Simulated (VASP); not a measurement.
# AlSn3 (Pm-3m) in VASP: single point with r2SCAN

Aim: the single point of AlSn3 with r2SCAN.

Program: VASP 6.6.1. These are calculated values, not measurements. Logs are shortened: lines on timing, memory, paths and dates and some standing lists are left out, and cuts for length are marked.

## (1) The cell of the first run

It takes space group Pm-3m (No. 221, cubic). Conventional cell: a = 4.525 Å, b = 4.525 Å, c = 4.525 Å, α = 90.00°, β = 90.00°, γ = 90.00°. Al (site symmetry m-3m) has 12 Sn at 3.20 Å within 4.2 Å. Sn (site symmetry 4/mmm) has 4 Al at 3.20 Å and 8 Sn at 3.20 Å within 4.2 Å.

## (2) Single point, r2SCAN

File POSCAR:

```
AlSn3
1.0
    4.5252710000      0.0000000000      0.0000000000
    0.0000000000      4.5252710000      0.0000000000
    0.0000000000      0.0000000000      4.5252710000
Al Sn
1 3
Direct
    0.0000000000      0.0000000000      0.0000000000
    0.0000000000      0.5000000000      0.5000000000
    0.5000000000      0.0000000000      0.5000000000
    0.5000000000      0.5000000000      0.0000000000
```

File INCAR.step1:

```
PREC = Accurate
ENCUT = 550
ISMEAR = -1
SIGMA = 0.1
LREAL = F
LASPH = T
NELM = 120
NBANDS = 30
GGA = PE
ALGO = Normal
EDIFF = 1E-5
LWAVE = T
LCHARG = F
GGA_COMPAT = F
```

File INCAR.step2:

```
PREC = Accurate
ENCUT = 550
EDIFF = 1E-6
ISMEAR = -1
SIGMA = 0.1
LREAL = F
LASPH = T
NELM = 120
ALGO = Normal
ISIF = 2
LWAVE = F
LCHARG = F
METAGGA = R2SCAN
LMIXTAU = T
NBANDS = 30
ISTART = 1
GGA_COMPAT = F
```

File KPOINTS:

```
Automatic mesh
0
Gamma
  8 8 8
```

Potentials or basis: VASP PAW PBE potentials, release 64 (Al, Sn_d).

The run is started by

```sh
> cat potpaw_PBE.64/Al/POTCAR potpaw_PBE.64/Sn_d/POTCAR > POTCAR
> cp INCAR.step1 INCAR
> mpirun -np 1 vasp_std > vasp.out
> cp INCAR.step2 INCAR
> mpirun -np 1 vasp_std > vasp.out
```

OUTCAR:

```text
PREC = Accurate
   ENCUT = 550
   EDIFF = 1E-6
   ISMEAR = -1
   LREAL = F
   LASPH = T
   NELM = 120
   ISIF = 2
   METAGGA = R2SCAN
   ISTART = 1

 ion  position               nearest neighbor table
   1  0.000  0.000  0.000-   2 3.20   3 3.20   4 3.20   2 3.20   3 3.20   2 3.20   4 3.20   2 3.20
                             3 3.20   4 3.20   3 3.20   4 3.20
   2  0.000  0.500  0.500-   1 3.20   3 3.20   4 3.20   1 3.20   4 3.20   1 3.20   3 3.20   1 3.20
                             3 3.20   4 3.20   4 3.20   3 3.20
   3  0.500  0.000  0.500-   1 3.20   2 3.20   4 3.20   1 3.20   4 3.20   2 3.20   4 3.20   4 3.20
                             1 3.20   2 3.20   1 3.20   2 3.20
   4  0.500  0.500  0.000-   1 3.20   2 3.20   3 3.20   2 3.20   3 3.20   1 3.20   3 3.20   3 3.20
                             1 3.20   2 3.20   2 3.20   1 3.20

  LATTYP: Found a simple cubic cell.
 ALAT       =     4.5252710000

  Lattice vectors:

 A1 = (   4.5252710000,   0.0000000000,   0.0000000000)
 A2 = (   0.0000000000,   4.5252710000,   0.0000000000)
 A3 = (   0.0000000000,   0.0000000000,   4.5252710000)

Analysis of symmetry for initial positions (statically):
=====================================================================
 Subroutine PRICEL returns:
 Original cell was already a primitive cell.

 Routine SETGRP: Setting up the symmetry group for a
 simple cubic supercell.

 Subroutine GETGRP returns: Found 48 space group operations
 (whereof 48 operations were pure point group operations)
 out of a pool of 48 trial point group operations.

The static configuration has the point symmetry O_h .

Analysis of symmetry for dynamics (positions and initial velocities):
=====================================================================
 Subroutine PRICEL returns:
 Original cell was already a primitive cell.

 Routine SETGRP: Setting up the symmetry group for a
 simple cubic supercell.

 Subroutine GETGRP returns: Found 48 space group operations
 (whereof 48 operations were pure point group operations)
 out of a pool of 48 trial point group operations.

The dynamic configuration has the point symmetry O_h .

 Subroutine INISYM returns: Found 48 space group operations
 (whereof 48 operations are pure point group operations),
 and found     1 'primitive' translations

----------------------------------------------------------------------------------------

                                     Primitive cell

  volume of cell :      92.6689

  direct lattice vectors                    reciprocal lattice vectors
     4.525271000  0.000000000  0.000000000     0.220981241  0.000000000  0.000000000
     0.000000000  4.525271000  0.000000000     0.000000000  0.220981241  0.000000000
     0.000000000  0.000000000  4.525271000     0.000000000  0.000000000  0.220981241

  length of vectors
     4.525271000  4.525271000  4.525271000     0.220981241  0.220981241  0.220981241

  position of ions in fractional coordinates (direct lattice)
     0.000000000  0.000000000  0.000000000
     0.000000000  0.500000000  0.500000000
     0.500000000  0.000000000  0.500000000
     0.500000000  0.500000000  0.000000000

  ion indices of the primitive-cell ions
   primitive index   ion index
                 1           1
                 2           2
                 3           3
                 4           4

----------------------------------------------------------------------------------------

 KPOINTS: Automatic mesh

Automatic generation of k-mesh.
 Grid dimensions read from file:
 generate k-points for:    8    8    8

 Generating k-lattice:

  Cartesian coordinates                     Fractional coordinates (reciprocal lattice)
     0.027622655  0.000000000  0.000000000     0.125000000  0.000000000  0.000000000
     0.000000000  0.027622655  0.000000000     0.000000000  0.125000000  0.000000000
     0.000000000  0.000000000  0.027622655     0.000000000  0.000000000  0.125000000

  Length of vectors
     0.027622655  0.027622655  0.027622655

  Shift w.r.t. Gamma in fractional coordinates (k-lattice)
     0.000000000  0.000000000  0.000000000

 Subroutine IBZKPT returns following result:
 ===========================================

 Found     35 irreducible k-points:

 Following reciprocal coordinates:
            Coordinates               Weight
  0.000000  0.000000  0.000000      1.000000
  0.125000  0.000000  0.000000      6.000000
  0.250000  0.000000  0.000000      6.000000
  0.375000  0.000000  0.000000      6.000000
  0.500000  0.000000  0.000000      3.000000
  0.125000  0.125000  0.000000     12.000000
[... 16 lines left out ...]
  0.375000  0.375000  0.125000     24.000000
  0.500000  0.375000  0.125000     24.000000
 [... further k-points ...]
   k-points           NKPTS =     35   k-points in BZ     NKDIM =     35   number of bands    NBANDS=     30
   number of dos      NEDOS =    301   number of ions     NIONS =      4
   total plane-waves  NPLWV =  46656
   dimension x,y,z NGX =    36 NGY =   36 NGZ =   36
   dimension x,y,z NGXF=    72 NGYF=   72 NGZF=   72
   ions per type =               1   3
   NGX,Y,Z   is equivalent  to a cutoff of  13.23, 13.23, 13.23 a.u.
   NGXF,Y,Z  is equivalent  to a cutoff of  26.45, 26.45, 26.45 a.u.
 SYSTEM =  unknown system
   PREC   = accura    normal or accurate (medium, high low for compatibility)
   ISTART =      1    job   : 0-new  1-cont  2-samecut
   ICHARG =      0    charge: 1-file 2-atom 10-const
   ISPIN  =      1    spin polarized calculation?
   LNONCOLLINEAR =      F non collinear calculations
   LSORBIT =      F    spin-orbit coupling
   LASPH  =      T    aspherical Exc in radial PAW
   ENCUT  =  550.0 eV  40.42 Ry    6.36 a.u.   8.65  8.65  8.65*2*pi/ulx,y,z
   NELM   =    120;   NELMIN=  2; NELMDL=  0     # of ELM steps
   EDIFF  = 0.1E-05   stopping-criterion for ELM
   LREAL  =      F    real-space projection
   EDIFFG = 0.1E-04   stopping-criterion for IOM
   NSW    =      0    number of steps for IOM
   IBRION =     -1    ionic relax: 0-MD 1-quasi-New 2-CG
   NFREE  =      0    steps in history (QN), initial steepest desc. (CG)
   ISIF   =      2    stress and relaxation
   ISYM   =      2    0-nonsym 1-usesym 2-fastsym
   POTIM  = 0.5000    time-step for ionic-motion
   TEBEG  =    0.0;   TEEND  =   0.0 temperature during run
   PSTRESS=    0.0 pullay stress
   NELECT =      45.0000    total number of electrons
   NUPDOWN=      -1.0000    fix difference up-down
   EMIN   =  10.00;   EMAX   =-10.00  energy-range for DOS
   EFERMI =   0.00;   METHOD = LEGACY
   ISMEAR =    -1;   SIGMA  =   0.10  broadening in eV -4-tet -1-fermi 0-gaus
   EFERMI_NEDOS =   21; number of points for ismear=-14 and -15
   IALGO  =     38    algorithm
   IMIX   =      4    mixing-type and parameters
     AMIX     =   0.40;   BMIX     =  1.00
     AMIX_MAG =   1.60;   BMIX_MAG =  1.00
  volume/ion in A,a.u.               =      23.17       156.34
  Fermi-wavevector in a.u.,A,eV,Ry     =   1.286770  2.431644 22.528230  1.655778
  Thomas-Fermi vector in A             =   2.418825
   LORBIT       =      0    0 simple, 1 ext, 2 COOP (PROOUT), +10 PAW based schemes
   METAGGA = R2SCAN    functional components
   LHFCALC =     F    Hartree Fock is set to
   AEXX    =    0.0000 exact exchange contribution
   IVDW    =     0    specifies the selected vdW correction
   LEPSILON=     F    determine dielectric tensor
   LRPA    =     F    only Hartree local field effects (RPA)
 non-spin polarized calculation
  energy-cutoff  :      550.00
  volume of cell :       92.67
 maximum number of plane-waves:      2800
 NGX is ok and might be reduce to    36

 number of electron      45.0000026 magnetization

 Free energy of the ion-electron system (eV)
  ---------------------------------------------------
  ext. energy  EPLUGINS =         0.00000000
  ---------------------------------------------------
  free energy    TOTEN  =       -79.63198480 eV

  energy without entropy =      -79.57069035  energy(sigma->0) =      -79.60133758

 E-fermi :   8.8670     XC(G=0): -11.5587

 val. band max:        8.8622981053   @ k =   0.5000   0.5000   0.0000
 cond. band min:       8.9042737203   @ k =   0.2500   0.2500   0.0000
 fundamental gap:      0.0419756150
 Fermi energy:         8.8670365296

 k-point     1 :       0.0000    0.0000    0.0000
  band No.  band energies     occupation
      1     -13.6013      2.00000
      2     -13.6013      2.00000
      3     -13.6013      2.00000
      4     -13.5789      2.00000
      5     -13.4524      2.00000
      6     -13.4524      2.00000
[... 22 lines left out ...]
     29      14.8038      0.00000
     30      14.8038      0.00000

 k-point     2 :       0.1250    0.0000    0.0000
  band No.  band energies     occupation
      1     -13.5993      2.00000
      2     -13.5876      2.00000
      3     -13.5876      2.00000
      4     -13.5695      2.00000
      5     -13.4512      2.00000
      6     -13.4442      2.00000
[... 22 lines left out ...]
     29      14.8953      0.00000
     30      15.5252      0.00000

 k-point     3 :       0.2500    0.0000    0.0000
  band No.  band energies     occupation
      1     -13.5942      2.00000
      2     -13.5480      2.00000
      3     -13.5480      2.00000
      4     -13.5438      2.00000
      5     -13.4478      2.00000
      6     -13.4216      2.00000
[... 22 lines left out ...]
     29      15.1657      0.00000
     30      15.9206      0.00000

 k-point     4 :       0.3750    0.0000    0.0000
  band No.  band energies     occupation
      1     -13.5889      2.00000
      2     -13.5109      2.00000
      3     -13.4885      2.00000
      4     -13.4885      2.00000
      5     -13.4432      2.00000
      6     -13.3917      2.00000
[... 22 lines left out ...]
     29      15.2199      0.00000
     30      15.2199      0.00000

 k-point     5 :       0.5000    0.0000    0.0000
  band No.  band energies     occupation
      1     -13.5866      2.00000
      2     -13.4926      2.00000
      3     -13.4389      2.00000
      4     -13.4312      2.00000
      5     -13.4312      2.00000
      6     -13.4010      2.00000
[... 22 lines left out ...]
     29      14.1992      0.00000
     30      14.3500      0.00000
[... 526 lines left out ...]
     29      13.2353      0.00000
     30      14.5492      0.00000

 k-point    22 :       0.5000    0.2500    0.1250
  band No.  band energies     occupation
      1     -13.5375      2.00000
      2     -13.4840      2.00000
      3     -13.4711      2.00000
      4     -13.4424      2.00000
      5     -13.4335      2.00000
      6     -13.4262      2.00000
[... 22 lines left out ...]
     29      13.6139      0.00000
     30      15.4004      0.00000

 k-point    23 :       0.3750    0.3750    0.1250
  band No.  band energies     occupation
      1     -13.5171      2.00000
      2     -13.4983      2.00000
      3     -13.4708      2.00000
      4     -13.4648      2.00000
      5     -13.4327      2.00000
      6     -13.4206      2.00000
[... 22 lines left out ...]
     29      13.7477      0.00000
     30      14.2608      0.00000

 k-point    24 :       0.5000    0.3750    0.1250
  band No.  band energies     occupation
      1     -13.5016      2.00000
      2     -13.4897      2.00000
      3     -13.4872      2.00000
      4     -13.4394      2.00000
      5     -13.4302      2.00000
      6     -13.4232      2.00000
[... 22 lines left out ...]
     29      14.1748      0.00000
     30      15.9200      0.00000

 [... further k-points ...]

------------------------ aborting loop because EDIFF is reached ----------------------------------------

  FORCE on cell =-STRESS in cart. coord.  units (eV):
  Direction    XX          YY          ZZ          XY          YZ          ZX
  --------------------------------------------------------------------------------------
  -------------------------------------------------------------------------------------
  Total        2.4558370      2.4558370      2.4558370     -0.0000000     -0.0000000      0.0000000
  in kB       42.4596431     42.4596431     42.4596431     -0.0000000     -0.0000000      0.0000000
  external PRESSURE =      42.4596431 kB  Pullay stress =       0.0000000 kB

 VOLUME and BASIS-vectors are now :
 -----------------------------------------------------------------------------
  energy-cutoff  :      550.00
  volume of cell :       92.67
      direct lattice vectors                 reciprocal lattice vectors
     4.525271000  0.000000000  0.000000000     0.220981241  0.000000000  0.000000000
     0.000000000  4.525271000  0.000000000     0.000000000  0.220981241  0.000000000
     0.000000000  0.000000000  4.525271000     0.000000000  0.000000000  0.220981241

 POSITION                                       TOTAL-FORCE (eV/Angst)
 -----------------------------------------------------------------------------------
      0.00000      0.00000      0.00000         0.000000      0.000000      0.000000
      0.00000      2.26264      2.26264         0.000000      0.000000      0.000000
      2.26264      0.00000      2.26264         0.000000      0.000000      0.000000
      2.26264      2.26264      0.00000         0.000000      0.000000      0.000000
 -----------------------------------------------------------------------------------
    total drift:                                0.000000      0.000000      0.000000

  FREE ENERGIE OF THE ION-ELECTRON SYSTEM (eV)
  ---------------------------------------------------
  free  energy   TOTEN  =       -79.6319847988 eV

  energy  without entropy=      -79.5706903546  energy(sigma->0) =      -79.60133758
```

Wall time 4.7 min (1 thread of Intel Xeon 8481C, shared host); peak memory 0.26 GiB.

What came out:

| Item | Value |
| --- | --- |
| Free energy | -79.6320 eV |
| Pressure | 4.2 GPa |
| Band gap on the k mesh | zero (an odd number of electrons rules out a gap without spin polarisation) |

Levels at points of the mesh, in eV from the Fermi level:
```
           k point  band 19  band 20  band 21  band 22  band 23  band 24  band 25  band 26  band 27  band 28
(0.00, 0.00, 0.00)    -4.18    -4.18    -4.18    -2.48     2.77     2.77     2.77     3.04     3.04     3.04
(0.50, 0.00, 0.00)    -2.35    -2.32    -2.32    -1.57    -1.57    -0.40     0.09     4.77     4.77     5.20
(0.50, 0.50, 0.00)    -6.91    -0.32    -0.12    -0.12     0.00     0.22     0.22     0.85     1.04     6.58
(0.50, 0.50, 0.50)    -5.79    -5.21    -5.21    -5.21    -4.48     7.29     7.29     7.69     7.69     7.69
```

Caveat: the cell stands under pressure; the PAW data sets were made with another functional, which shifts forces and pressure a little; spin-orbit coupling is left out, which moves the levels of the heavy elements.

The gap in the log of VASP goes by the Fermi energy; the results here count the filled bands.